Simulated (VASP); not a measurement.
# MgO (Fm-3m) in VASP: single point with PBE

Aim: the single point of MgO with PBE.

Everything below comes from runs of VASP 6.6.1. Logs are shortened: lines on timing, memory, paths and dates and some standing lists are left out, and cuts for length are marked.

## (1) The cell of the first run

Symmetry: Fm-3m, No. 225, cubic system. Conventional cell: a = 4.089 Å, b = 4.089 Å, c = 4.089 Å, α = 90.00°, β = 90.00°, γ = 90.00°. Mg (site symmetry m-3m) has 6 O at 2.04 Å within 2.7 Å. O (site symmetry m-3m) has 6 Mg at 2.04 Å within 2.7 Å.

## (2) Single point, PBE

File INCAR:

```
SYSTEM = MgO
ALGO = Normal ; EDIFF = 1E-6
ENCUT = 600 ; GGA = PE
GGA_COMPAT = .False. ; ISIF = 2
ISMEAR = 0 ; LASPH = .True.
LCHARG = .False. ; LREAL = .False.
LWAVE = .False. ; NBANDS = 11
NELM = 120 ; PREC = Accurate
SIGMA = 0.02
```

File KPOINTS:

```
k-points
0
Gamma
  10 10 10
  0 0 0
```

File POSCAR:

```
MgO
1.0
    0.0000000000      2.0443611346      2.0443611346
    2.0443611346      0.0000000000      2.0443611346
    2.0443611346      2.0443611346      0.0000000000
Mg O
1 1
Direct
    0.0000000000      0.0000000000      0.0000000000
    0.5000000000      0.5000000000      0.5000000000
```

Potentials or basis: VASP PAW PBE potentials, release 64 (Mg, O).

On the command line:

```console
cat potpaw_PBE.64/Mg/POTCAR potpaw_PBE.64/O/POTCAR > POTCAR
mpirun -np 1 vasp_std > vasp.out
```

OUTCAR:

```text
SYSTEM = MgO
   EDIFF = 1E-6
   ENCUT = 600
   GGA = PE
   ISIF = 2
   ISMEAR = 0
   LASPH = .True.
   LREAL = .False.
   NELM = 120
   PREC = Accurate

 ion  position               nearest neighbor table
   1  0.000  0.000  0.000-   2 2.04   2 2.04   2 2.04   2 2.04   2 2.04   2 2.04
   2  0.500  0.500  0.500-   1 2.04   1 2.04   1 2.04   1 2.04   1 2.04   1 2.04

  LATTYP: Found a face centered cubic cell.
 ALAT       =     4.0887222692

  Lattice vectors:

 A1 = (   0.0000000000,   2.0443611346,   2.0443611346)
 A2 = (   2.0443611346,   0.0000000000,   2.0443611346)
 A3 = (   2.0443611346,   2.0443611346,   0.0000000000)

Analysis of symmetry for initial positions (statically):
=====================================================================
 Subroutine PRICEL returns:
 Original cell was already a primitive cell.

 Routine SETGRP: Setting up the symmetry group for a
 face centered cubic supercell.

 Subroutine GETGRP returns: Found 48 space group operations
 (whereof 48 operations were pure point group operations)
 out of a pool of 48 trial point group operations.

The static configuration has the point symmetry O_h .

Analysis of symmetry for dynamics (positions and initial velocities):
=====================================================================
 Subroutine PRICEL returns:
 Original cell was already a primitive cell.

 Routine SETGRP: Setting up the symmetry group for a
 face centered cubic supercell.

 Subroutine GETGRP returns: Found 48 space group operations
 (whereof 48 operations were pure point group operations)
 out of a pool of 48 trial point group operations.

The dynamic configuration has the point symmetry O_h .

 Subroutine INISYM returns: Found 48 space group operations
 (whereof 48 operations are pure point group operations),
 and found     1 'primitive' translations

----------------------------------------------------------------------------------------

                                     Primitive cell

  volume of cell :      17.0885

  direct lattice vectors                    reciprocal lattice vectors
     0.000000000  2.044361135  2.044361135    -0.244575184  0.244575184  0.244575184
     2.044361135  0.000000000  2.044361135     0.244575184 -0.244575184  0.244575184
     2.044361135  2.044361135  0.000000000     0.244575184  0.244575184 -0.244575184

  length of vectors
     2.891163243  2.891163243  2.891163243     0.423616644  0.423616644  0.423616644

  position of ions in fractional coordinates (direct lattice)
     0.000000000  0.000000000  0.000000000
     0.500000000  0.500000000  0.500000000

  ion indices of the primitive-cell ions
   primitive index   ion index
                 1           1
                 2           2

----------------------------------------------------------------------------------------

 KPOINTS: k-points

Automatic generation of k-mesh.
 Grid dimensions read from file:
 generate k-points for:   10   10   10

 Generating k-lattice:

  Cartesian coordinates                     Fractional coordinates (reciprocal lattice)
    -0.024457518  0.024457518  0.024457518     0.100000000  0.000000000  0.000000000
     0.024457518 -0.024457518  0.024457518     0.000000000  0.100000000  0.000000000
     0.024457518  0.024457518 -0.024457518     0.000000000  0.000000000  0.100000000

  Length of vectors
     0.042361664  0.042361664  0.042361664

  Shift w.r.t. Gamma in fractional coordinates (k-lattice)
     0.000000000  0.000000000  0.000000000

 Subroutine IBZKPT returns following result:
 ===========================================

 Found     47 irreducible k-points:

 Following reciprocal coordinates:
            Coordinates               Weight
  0.000000  0.000000  0.000000      1.000000
  0.100000  0.000000  0.000000      8.000000
  0.200000  0.000000  0.000000      8.000000
  0.300000  0.000000  0.000000      8.000000
  0.400000  0.000000  0.000000      8.000000
  0.500000  0.000000  0.000000      4.000000
[... 16 lines left out ...]
  0.300000  0.300000  0.000000      6.000000
  0.400000  0.300000  0.000000     24.000000
 [... further k-points ...]
   k-points           NKPTS =     47   k-points in BZ     NKDIM =     47   number of bands    NBANDS=     11
   number of dos      NEDOS =    301   number of ions     NIONS =      2
   total plane-waves  NPLWV =  13824
   dimension x,y,z NGX =    24 NGY =   24 NGZ =   24
   dimension x,y,z NGXF=    48 NGYF=   48 NGZF=   48
   ions per type =               1   1
   NGX,Y,Z   is equivalent  to a cutoff of  13.80, 13.80, 13.80 a.u.
   NGXF,Y,Z  is equivalent  to a cutoff of  27.60, 27.60, 27.60 a.u.
 SYSTEM =  MgO
   PREC   = accura    normal or accurate (medium, high low for compatibility)
   ISTART =      0    job   : 0-new  1-cont  2-samecut
   ICHARG =      2    charge: 1-file 2-atom 10-const
   ISPIN  =      1    spin polarized calculation?
   LNONCOLLINEAR =      F non collinear calculations
   LSORBIT =      F    spin-orbit coupling
   LASPH  =      T    aspherical Exc in radial PAW
   ENCUT  =  600.0 eV  44.10 Ry    6.64 a.u.   5.77  5.77  5.77*2*pi/ulx,y,z
   NELM   =    120;   NELMIN=  2; NELMDL= -5     # of ELM steps
   EDIFF  = 0.1E-05   stopping-criterion for ELM
   LREAL  =      F    real-space projection
   EDIFFG = 0.1E-04   stopping-criterion for IOM
   NSW    =      0    number of steps for IOM
   IBRION =     -1    ionic relax: 0-MD 1-quasi-New 2-CG
   NFREE  =      0    steps in history (QN), initial steepest desc. (CG)
   ISIF   =      2    stress and relaxation
   ISYM   =      2    0-nonsym 1-usesym 2-fastsym
   POTIM  = 0.5000    time-step for ionic-motion
   TEBEG  =    0.0;   TEEND  =   0.0 temperature during run
   PSTRESS=    0.0 pullay stress
   NELECT =       8.0000    total number of electrons
   NUPDOWN=      -1.0000    fix difference up-down
   EMIN   =  10.00;   EMAX   =-10.00  energy-range for DOS
   EFERMI =   0.00;   METHOD = LEGACY
   ISMEAR =     0;   SIGMA  =   0.02  broadening in eV -4-tet -1-fermi 0-gaus
   EFERMI_NEDOS =   21; number of points for ismear=-14 and -15
   IALGO  =     38    algorithm
   IMIX   =      4    mixing-type and parameters
     AMIX     =   0.40;   BMIX     =  1.00
     AMIX_MAG =   1.60;   BMIX_MAG =  1.00
  volume/ion in A,a.u.               =       8.54        57.66
  Fermi-wavevector in a.u.,A,eV,Ry     =   1.271171  2.402164 21.985314  1.615875
  Thomas-Fermi vector in A             =   2.404118
   LORBIT       =      0    0 simple, 1 ext, 2 COOP (PROOUT), +10 PAW based schemes
   GGA     = PE    functional components
   LHFCALC =     F    Hartree Fock is set to
   AEXX    =    0.0000 exact exchange contribution
   IVDW    =     0    specifies the selected vdW correction
   LEPSILON=     F    determine dielectric tensor
   LRPA    =     F    only Hartree local field effects (RPA)
 non-spin polarized calculation
 Gauss-broadening in eV      SIGMA  =   0.02
  energy-cutoff  :      600.00
  volume of cell :       17.09
 maximum number of plane-waves:       588
   NGX = 11   NGY = 11   NGZ = 11

 number of electron       7.9999997 magnetization

 Free energy of the ion-electron system (eV)
  ---------------------------------------------------
  ext. energy  EPLUGINS =         0.00000000
  ---------------------------------------------------
  free energy    TOTEN  =       -11.78499814 eV

  energy without entropy =      -11.78499814  energy(sigma->0) =      -11.78499814

 E-fermi :   4.0063     XC(G=0): -11.5088

 val. band max:        3.8883725542   @ k =   0.0000   0.0000   0.0000
 cond. band min:       9.5336773266   @ k =   0.0000   0.0000   0.0000
 fundamental gap:      5.6453047725
 Fermi energy:         4.0063428870

 k-point     1 :       0.0000    0.0000    0.0000
  band No.  band energies     occupation
      1     -13.8574      2.00000
      2       3.8884      2.00000
      3       3.8884      2.00000
      4       3.8884      2.00000
      5       9.5337      0.00000
      6      20.1921      0.00000
      7      20.1921      0.00000
      8      20.1921      0.00000
      9      24.3499      0.00000
     10      26.2329      0.00000
     11      26.2329      0.00000

 k-point     2 :       0.1000    0.0000    0.0000
  band No.  band energies     occupation
      1     -13.7346      2.00000
      2       3.2177      2.00000
      3       3.8092      2.00000
      4       3.8092      2.00000
      5      10.1516      0.00000
      6      18.9161      0.00000
      7      20.4666      0.00000
      8      20.4666      0.00000
      9      25.6269      0.00000
     10      25.6269      0.00000
     11      26.1712      0.00000

 k-point     3 :       0.2000    0.0000    0.0000
  band No.  band energies     occupation
      1     -13.3951      2.00000
      2       1.8059      2.00000
      3       3.6093      2.00000
      4       3.6093      2.00000
      5      11.3303      0.00000
      6      17.4333      0.00000
      7      21.0653      0.00000
      8      21.0653      0.00000
      9      24.9785      0.00000
     10      24.9785      0.00000
     11      27.6156      0.00000

 k-point     4 :       0.3000    0.0000    0.0000
  band No.  band energies     occupation
      1     -12.9315      2.00000
      2       0.3523      2.00000
      3       3.3750      2.00000
      4       3.3750      2.00000
      5      12.1610      0.00000
      6      16.9333      0.00000
      7      21.3520      0.00000
      8      21.3520      0.00000
      9      25.4105      0.00000
     10      25.4105      0.00000
     11      27.0459      0.00000

 k-point     5 :       0.4000    0.0000    0.0000
  band No.  band energies     occupation
      1     -12.5097      2.00000
      2      -0.7305      2.00000
      3       3.1946      2.00000
      4       3.1946      2.00000
      5      12.3712      0.00000
      6      17.2661      0.00000
      7      21.2300      0.00000
      8      21.2300      0.00000
      9      26.4178      0.00000
     10      26.7391      0.00000
     11      26.7391      0.00000
[... 211 lines left out ...]
 k-point    21 :      -0.3000    0.2000    0.0000
  band No.  band energies     occupation
      1     -12.4213      2.00000
      2      -0.0855      2.00000
      3       1.8888      2.00000
      4       3.1317      2.00000
      5      13.9432      0.00000
      6      16.4837      0.00000
      7      19.1489      0.00000
      8      22.3110      0.00000
      9      24.9969      0.00000
     10      26.1300      0.00000
     11      30.5676      0.00000

 k-point    22 :      -0.2000    0.2000    0.0000
  band No.  band energies     occupation
      1     -12.7953      2.00000
      2       0.5692      2.00000
      3       2.4042      2.00000
      4       3.3642      2.00000
      5      13.2378      0.00000
      6      16.2846      0.00000
      7      20.0364      0.00000
      8      22.7963      0.00000
      9      23.0369      0.00000
     10      26.3294      0.00000
     11      30.3550      0.00000

 k-point    23 :       0.3000    0.3000    0.0000
  band No.  band energies     occupation
      1     -12.6994      2.00000
      2       0.4929      2.00000
      3       2.8562      2.00000
      4       2.8562      2.00000
      5      13.7254      0.00000
      6      14.4949      0.00000
      7      19.3360      0.00000
      8      22.9334      0.00000
      9      22.9334      0.00000
     10      29.0528      0.00000
     11      33.1627      0.00000

 k-point    24 :       0.4000    0.3000    0.0000
  band No.  band energies     occupation
      1     -12.4059      2.00000
      2       0.0121      2.00000
      3       2.4511      2.00000
      4       2.6933      2.00000
      5      14.0755      0.00000
      6      14.6519      0.00000
      7      18.4741      0.00000
      8      23.2711      0.00000
      9      23.4960      0.00000
     10      29.8945      0.00000
     11      32.7191      0.00000

 [... further k-points ...]
[... 5 lines left out ...]
  --------------------------------------------------------------------------------------
  -------------------------------------------------------------------------------------
  Total        2.3039926      2.3039926      2.3039926      0.0000000      0.0000000      0.0000000
  in kB      216.0174463    216.0174463    216.0174463      0.0000000      0.0000000      0.0000000
  external PRESSURE =     216.0174463 kB  Pullay stress =       0.0000000 kB

 VOLUME and BASIS-vectors are now :
 -----------------------------------------------------------------------------
  energy-cutoff  :      600.00
  volume of cell :       17.09
      direct lattice vectors                 reciprocal lattice vectors
     0.000000000  2.044361135  2.044361135    -0.244575184  0.244575184  0.244575184
     2.044361135  0.000000000  2.044361135     0.244575184 -0.244575184  0.244575184
     2.044361135  2.044361135  0.000000000     0.244575184  0.244575184 -0.244575184

 POSITION                                       TOTAL-FORCE (eV/Angst)
 -----------------------------------------------------------------------------------
      0.00000      0.00000      0.00000         0.000000      0.000000     -0.000000
      2.04436      2.04436      2.04436        -0.000000     -0.000000      0.000000
 -----------------------------------------------------------------------------------
    total drift:                               -0.000000     -0.000000      0.000000

  FREE ENERGIE OF THE ION-ELECTRON SYSTEM (eV)
  ---------------------------------------------------
  free  energy   TOTEN  =       -11.7849981377 eV

  energy  without entropy=      -11.7849981377  energy(sigma->0) =      -11.78499814
```

It took 7 s on 1 thread of Intel Xeon 8481C, shared host; peak memory 0.14 GiB.

What came out:

| Property | Result |
| --- | --- |
| Free energy | -11.7850 eV |
| Pressure | 21.6 GPa |
| Band gap on the k mesh | 5.65 eV |

Caveat: the cell stands under pressure.
